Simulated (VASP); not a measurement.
# ZrO2 (a.bB) (Fm-3m) in VASP: notebook

The runs below take ZrO2 (a.bB) through single point, with PBEsol.

All numbers are computed with VASP 6.6.1; they aren't measurements. Logs are shortened: lines on timing, memory, paths and dates and some standing lists are left out, and cuts for length are marked.

## Step 1: The cell of the first run

It takes space group Fm-3m (No. 225, cubic). Conventional cell: a = 5.064 Å, b = 5.064 Å, c = 5.064 Å, α = 90.00°, β = 90.00°, γ = 90.00°. Zr (site symmetry m-3m) has 8 O at 2.19 Å within 2.9 Å. O (site symmetry -43m) has 4 Zr at 2.19 Å and 6 O at 2.53 Å within 2.9 Å.

## Step 2: Single point, PBEsol

Contents of INCAR:

```
SYSTEM = ZrO2
PREC     = Accurate       ! precision mode
ENCUT    = 600            ! plane-wave cutoff, eV
EDIFF    = 1E-6           ! SCF threshold, eV
ISMEAR   = 0              ! smearing method
SIGMA    = 0.02           ! smearing width, eV
LREAL    = .False.        ! projectors in reciprocal space
LASPH    = .True.         ! aspherical terms in the spheres
NELM     = 120            ! most SCF steps
ALGO     = Normal         ! electronic algorithm
ISIF     = 2              ! what is computed and relaxed
LWAVE    = .False.        ! write WAVECAR
LCHARG   = .False.        ! write CHGCAR
GGA      = PS             ! functional
NBANDS   = 19             ! bands
GGA_COMPAT= .False.
```

Contents of KPOINTS:

```
Automatic mesh
0
Gamma
  8 8 8
  0 0 0
```

Contents of POSCAR:

```
ZrO2
1.0
    0.0000000000      2.5321771493      2.5321771493
    2.5321771493      0.0000000000      2.5321771493
    2.5321771493      2.5321771493      0.0000000000
Zr O
1 2
Direct
    0.0000000000      0.0000000000      0.0000000000
    0.2500000000      0.2500000000      0.2500000000
    0.7500000000      0.7500000000      0.7500000000
```

Potentials or basis: VASP PAW PBE potentials, release 64 (Zr_sv, O).

The run is started by

```sh
$ cat potpaw_PBE.64/Zr_sv/POTCAR potpaw_PBE.64/O/POTCAR > POTCAR
$ mpirun -np 1 vasp_std > vasp.out
```

OUTCAR:

```text
SYSTEM = ZrO2
   PREC = Accurate
   ENCUT = 600
   EDIFF = 1E-6
   ISMEAR = 0
   LREAL = .False.
   LASPH = .True.
   NELM = 120
   ISIF = 2
   GGA = PS

 ion  position               nearest neighbor table
   1  0.000  0.000  0.000-   3 2.19   3 2.19   3 2.19   2 2.19   3 2.19   2 2.19   2 2.19   2 2.19

   2  0.250  0.250  0.250-   1 2.19   1 2.19   1 2.19   1 2.19
   3  0.750  0.750  0.750-   1 2.19   1 2.19   1 2.19   1 2.19

  LATTYP: Found a face centered cubic cell.
 ALAT       =     5.0643542986

  Lattice vectors:

 A1 = (   0.0000000000,   2.5321771493,   2.5321771493)
 A2 = (   2.5321771493,   0.0000000000,   2.5321771493)
 A3 = (   2.5321771493,   2.5321771493,   0.0000000000)

Analysis of symmetry for initial positions (statically):
=====================================================================
 Subroutine PRICEL returns:
 Original cell was already a primitive cell.

 Routine SETGRP: Setting up the symmetry group for a
 face centered cubic supercell.

 Subroutine GETGRP returns: Found 48 space group operations
 (whereof 48 operations were pure point group operations)
 out of a pool of 48 trial point group operations.

The static configuration has the point symmetry O_h .

Analysis of symmetry for dynamics (positions and initial velocities):
=====================================================================
 Subroutine PRICEL returns:
 Original cell was already a primitive cell.

 Routine SETGRP: Setting up the symmetry group for a
 face centered cubic supercell.

 Subroutine GETGRP returns: Found 48 space group operations
 (whereof 48 operations were pure point group operations)
 out of a pool of 48 trial point group operations.

The dynamic configuration has the point symmetry O_h .

 Subroutine INISYM returns: Found 48 space group operations
 (whereof 48 operations are pure point group operations),
 and found     1 'primitive' translations

----------------------------------------------------------------------------------------

                                     Primitive cell

  volume of cell :      32.4722

  direct lattice vectors                    reciprocal lattice vectors
     0.000000000  2.532177149  2.532177149    -0.197458539  0.197458539  0.197458539
     2.532177149  0.000000000  2.532177149     0.197458539 -0.197458539  0.197458539
     2.532177149  2.532177149  0.000000000     0.197458539  0.197458539 -0.197458539

  length of vectors
     3.581039267  3.581039267  3.581039267     0.342008222  0.342008222  0.342008222

  position of ions in fractional coordinates (direct lattice)
     0.000000000  0.000000000  0.000000000
     0.250000000  0.250000000  0.250000000
     0.750000000  0.750000000  0.750000000

  ion indices of the primitive-cell ions
   primitive index   ion index
                 1           1
                 2           2
                 3           3

----------------------------------------------------------------------------------------

 KPOINTS: Automatic mesh

Automatic generation of k-mesh.
 Grid dimensions read from file:
 generate k-points for:    8    8    8

 Generating k-lattice:

  Cartesian coordinates                     Fractional coordinates (reciprocal lattice)
    -0.024682317  0.024682317  0.024682317     0.125000000  0.000000000  0.000000000
     0.024682317 -0.024682317  0.024682317     0.000000000  0.125000000  0.000000000
     0.024682317  0.024682317 -0.024682317     0.000000000  0.000000000  0.125000000

  Length of vectors
     0.042751028  0.042751028  0.042751028

  Shift w.r.t. Gamma in fractional coordinates (k-lattice)
     0.000000000  0.000000000  0.000000000

 Subroutine IBZKPT returns following result:
 ===========================================

 Found     29 irreducible k-points:

 Following reciprocal coordinates:
            Coordinates               Weight
  0.000000  0.000000  0.000000      1.000000
  0.125000  0.000000  0.000000      8.000000
  0.250000  0.000000  0.000000      8.000000
  0.375000  0.000000  0.000000      8.000000
  0.500000  0.000000  0.000000      4.000000
  0.125000  0.125000  0.000000      6.000000
[... 16 lines left out ...]
  0.500000  0.250000  0.125000     48.000000
 -0.375000  0.250000  0.125000     24.000000
 [... further k-points ...]
   k-points           NKPTS =     29   k-points in BZ     NKDIM =     29   number of bands    NBANDS=     19
   number of dos      NEDOS =    301   number of ions     NIONS =      3
   total plane-waves  NPLWV =  27000
   dimension x,y,z NGX =    30 NGY =   30 NGZ =   30
   dimension x,y,z NGXF=    60 NGYF=   60 NGZF=   60
   ions per type =               1   2
   NGX,Y,Z   is equivalent  to a cutoff of  13.93, 13.93, 13.93 a.u.
   NGXF,Y,Z  is equivalent  to a cutoff of  27.85, 27.85, 27.85 a.u.
 SYSTEM =  ZrO2
   PREC   = accura    normal or accurate (medium, high low for compatibility)
   ISTART =      0    job   : 0-new  1-cont  2-samecut
   ICHARG =      2    charge: 1-file 2-atom 10-const
   ISPIN  =      1    spin polarized calculation?
   LNONCOLLINEAR =      F non collinear calculations
   LSORBIT =      F    spin-orbit coupling
   LASPH  =      T    aspherical Exc in radial PAW
   ENCUT  =  600.0 eV  44.10 Ry    6.64 a.u.   7.15  7.15  7.15*2*pi/ulx,y,z
   NELM   =    120;   NELMIN=  2; NELMDL= -5     # of ELM steps
   EDIFF  = 0.1E-05   stopping-criterion for ELM
   LREAL  =      F    real-space projection
   EDIFFG = 0.1E-04   stopping-criterion for IOM
   NSW    =      0    number of steps for IOM
   IBRION =     -1    ionic relax: 0-MD 1-quasi-New 2-CG
   NFREE  =      0    steps in history (QN), initial steepest desc. (CG)
   ISIF   =      2    stress and relaxation
   ISYM   =      2    0-nonsym 1-usesym 2-fastsym
   POTIM  = 0.5000    time-step for ionic-motion
   TEBEG  =    0.0;   TEEND  =   0.0 temperature during run
   PSTRESS=    0.0 pullay stress
   NELECT =      24.0000    total number of electrons
   NUPDOWN=      -1.0000    fix difference up-down
   EMIN   =  10.00;   EMAX   =-10.00  energy-range for DOS
   EFERMI =   0.00;   METHOD = LEGACY
   ISMEAR =     0;   SIGMA  =   0.02  broadening in eV -4-tet -1-fermi 0-gaus
   EFERMI_NEDOS =   21; number of points for ismear=-14 and -15
   IALGO  =     38    algorithm
   IMIX   =      4    mixing-type and parameters
     AMIX     =   0.40;   BMIX     =  1.00
     AMIX_MAG =   1.60;   BMIX_MAG =  1.00
  volume/ion in A,a.u.               =      10.82        73.04
  Fermi-wavevector in a.u.,A,eV,Ry     =   1.480157  2.797091 29.808531  2.190865
  Thomas-Fermi vector in A             =   2.594226
   LORBIT       =      0    0 simple, 1 ext, 2 COOP (PROOUT), +10 PAW based schemes
   GGA     = PS    functional components
   LHFCALC =     F    Hartree Fock is set to
   AEXX    =    0.0000 exact exchange contribution
   IVDW    =     0    specifies the selected vdW correction
   LEPSILON=     F    determine dielectric tensor
   LRPA    =     F    only Hartree local field effects (RPA)
 non-spin polarized calculation
 Gauss-broadening in eV      SIGMA  =   0.02
  energy-cutoff  :      600.00
  volume of cell :       32.47
 maximum number of plane-waves:      1106
 NGX is ok and might be reduce to    30
   NGX = 15   NGY = 15   NGZ = 15

 number of electron      23.9999997 magnetization

 Free energy of the ion-electron system (eV)
  ---------------------------------------------------
  ext. energy  EPLUGINS =         0.00000000
  ---------------------------------------------------
  free energy    TOTEN  =       -29.92924043 eV

  energy without entropy =      -29.92924043  energy(sigma->0) =      -29.92924043

 E-fermi :   7.5135     XC(G=0): -12.1385

 val. band max:        7.2593185267   @ k =   0.5000   0.5000   0.0000
 cond. band min:      10.5822183619   @ k =   0.0000   0.0000   0.0000
 fundamental gap:      3.3228998352
 Fermi energy:         7.5134823865

 k-point     1 :       0.0000    0.0000    0.0000
  band No.  band energies     occupation
      1     -40.6192      2.00000
      2     -18.4828      2.00000
      3     -18.4828      2.00000
      4     -18.4828      2.00000
      5     -10.9529      2.00000
      6      -8.2854      2.00000
[... 11 lines left out ...]
     18      16.8459      0.00000
     19      21.5445      0.00000

 k-point     2 :       0.1250    0.0000    0.0000
  band No.  band energies     occupation
      1     -40.6116      2.00000
      2     -18.6063      2.00000
      3     -18.4942      2.00000
      4     -18.4942      2.00000
      5     -10.7214      2.00000
      6      -8.4512      2.00000
[... 11 lines left out ...]
     18      16.6051      0.00000
     19      21.2410      0.00000

 k-point     3 :       0.2500    0.0000    0.0000
  band No.  band energies     occupation
      1     -40.5932      2.00000
      2     -18.8824      2.00000
      3     -18.5214      2.00000
      4     -18.5214      2.00000
      5     -10.2301      2.00000
      6      -8.7401      2.00000
[... 11 lines left out ...]
     18      16.3895      0.00000
     19      20.5906      0.00000

 k-point     4 :       0.3750    0.0000    0.0000
  band No.  band energies     occupation
      1     -40.5748      2.00000
      2     -19.1338      2.00000
      3     -18.5484      2.00000
      4     -18.5484      2.00000
      5      -9.9681      2.00000
      6      -8.7409      2.00000
[... 11 lines left out ...]
     18      16.5671      0.00000
     19      20.7483      0.00000

 k-point     5 :       0.5000    0.0000    0.0000
  band No.  band energies     occupation
      1     -40.5671      2.00000
      2     -19.2320      2.00000
      3     -18.5595      2.00000
      4     -18.5595      2.00000
      5      -9.9642      2.00000
      6      -8.6192      2.00000
[... 11 lines left out ...]
     18      16.1127      0.00000
     19      21.3382      0.00000
[... 334 lines left out ...]
      2     -19.2905      2.00000
      3     -18.6742      2.00000
      4     -18.6742      2.00000
      5      -9.5648      2.00000
      6      -8.6973      2.00000
[... 11 lines left out ...]
     18      20.7257      0.00000
     19      20.8781      0.00000

 k-point    22 :       0.3750    0.2500    0.1250
  band No.  band energies     occupation
      1     -40.5795      2.00000
      2     -18.9680      2.00000
      3     -18.6432      2.00000
      4     -18.5572      2.00000
      5      -9.7706      2.00000
      6      -9.0082      2.00000
[... 11 lines left out ...]
     18      17.0231      0.00000
     19      21.4265      0.00000

 k-point    23 :       0.5000    0.2500    0.1250
  band No.  band energies     occupation
      1     -40.5647      2.00000
      2     -19.0864      2.00000
      3     -18.7438      2.00000
      4     -18.5881      2.00000
      5      -9.5155      2.00000
      6      -9.0106      2.00000
[... 11 lines left out ...]
     18      17.7694      0.00000
     19      21.6283      0.00000

 k-point    24 :      -0.3750    0.2500    0.1250
  band No.  band energies     occupation
      1     -40.5585      2.00000
      2     -19.1307      2.00000
      3     -18.7859      2.00000
      4     -18.6033      2.00000
      5      -9.5369      2.00000
      6      -8.8704      2.00000
[... 11 lines left out ...]
     18      17.8256      0.00000
     19      21.9105      0.00000

 [... further k-points ...]
[... 5 lines left out ...]
  --------------------------------------------------------------------------------------
  -------------------------------------------------------------------------------------
  Total        0.0404298      0.0404298      0.0404298      0.0000000      0.0000000     -0.0000000
  in kB        1.9948043      1.9948043      1.9948043      0.0000000      0.0000000     -0.0000000
  external PRESSURE =       1.9948043 kB  Pullay stress =       0.0000000 kB

 VOLUME and BASIS-vectors are now :
 -----------------------------------------------------------------------------
  energy-cutoff  :      600.00
  volume of cell :       32.47
      direct lattice vectors                 reciprocal lattice vectors
     0.000000000  2.532177149  2.532177149    -0.197458539  0.197458539  0.197458539
     2.532177149  0.000000000  2.532177149     0.197458539 -0.197458539  0.197458539
     2.532177149  2.532177149  0.000000000     0.197458539  0.197458539 -0.197458539

 POSITION                                       TOTAL-FORCE (eV/Angst)
 -----------------------------------------------------------------------------------
      0.00000      0.00000      0.00000        -0.000000      0.000000     -0.000000
      1.26609      1.26609      1.26609        -0.000000     -0.000000     -0.000000
      3.79827      3.79827      3.79827         0.000000      0.000000      0.000000
 -----------------------------------------------------------------------------------
    total drift:                                0.000000     -0.000000      0.000000

  FREE ENERGIE OF THE ION-ELECTRON SYSTEM (eV)
  ---------------------------------------------------
  free  energy   TOTEN  =       -29.9292404288 eV

  energy  without entropy=      -29.9292404288  energy(sigma->0) =      -29.92924043
```

It used 64 s of CPU time on 1 thread of Intel Xeon 8259CL (shared host).

Results:

```yaml
Free_energy: -29.9292 eV
Pressure: 0.2 GPa
Band_gap_on_the_k_mesh: 3.32 eV, indirect (least direct gap 3.76 eV)
```

Levels at points of the mesh, in eV from the valence-band top:
```tsv
k point	band 9	band 10	band 11	band 12	band 13	band 14	band 15	band 16
(0.00, 0.00, 0.00)	-5.37	-0.55	-0.55	-0.55	3.32	3.32	6.48	9.59
(0.50, 0.00, 0.00)	-2.60	-2.52	-1.67	-1.67	4.00	4.00	6.23	8.64
(0.50, 0.50, 0.00)	-3.21	-1.55	-1.55	0.00	3.76	4.78	5.96	7.42
```

Caveat: the PAW data sets were made with another functional, which shifts forces and pressure a little.

## Step 3: Single point, PBEsol

Contents of INCAR:

```
PREC     = Accurate       # precision mode
ENCUT    = 600            # plane-wave cutoff, eV
EDIFF    = 1E-6           # SCF threshold, eV
ISMEAR   = 0              # smearing method
SIGMA    = 0.02           # smearing width, eV
LREAL    = False          # projectors in reciprocal space
LASPH    = True           # aspherical terms in the spheres
NELM     = 120            # most SCF steps
ALGO     = Normal         # electronic algorithm
ISIF     = 2              # what is computed and relaxed
LWAVE    = False          # write WAVECAR
LCHARG   = False          # write CHGCAR
GGA      = PS             # functional
NBANDS   = 19             # bands
GGA_COMPAT= False
```

Contents of KPOINTS:

```
regular mesh
0
Gamma
  8 8 8
```

POSCAR is that of step 2.

Potentials or basis: VASP PAW PBE potentials, release 64 (Zr_sv, O).

The run is started by

```sh
$ cat potpaw_PBE.64/Zr_sv/POTCAR potpaw_PBE.64/O/POTCAR > POTCAR
$ mpirun -np 1 vasp_std > vasp.out
```

It took 1.7 min on 1 thread of Intel Xeon 8259CL, shared host; peak memory 0.18 GiB.

The run converged. Its results:

```
Free energy            : -29.9292 eV
Pressure               : 0.2 GPa
Band gap on the k mesh : 3.32 eV, indirect (least direct gap 3.76 eV)
```

Levels at points of the mesh, in eV from the valence-band top:
| k point | band 8 | band 9 | band 10 | band 11 | band 12 | band 13 | band 14 | band 15 | band 16 | band 17 |
| --- | --- | --- | --- | --- | --- | --- | --- | --- | --- | --- |
| (0.00, 0.00, 0.00) | -5.37 | -5.37 | -0.55 | -0.55 | -0.55 | 3.32 | 3.32 | 6.48 | 9.59 | 9.59 |
| (0.50, 0.00, 0.00) | -4.34 | -2.60 | -2.52 | -1.67 | -1.67 | 4.00 | 4.00 | 6.23 | 8.64 | 8.64 |
| (0.50, 0.50, 0.00) | -3.21 | -3.21 | -1.55 | -1.55 | 0.00 | 3.76 | 4.78 | 5.96 | 7.42 | 7.42 |

Caveat: the PAW data sets were made with another functional, which shifts forces and pressure a little. A k mesh can miss the band edges.
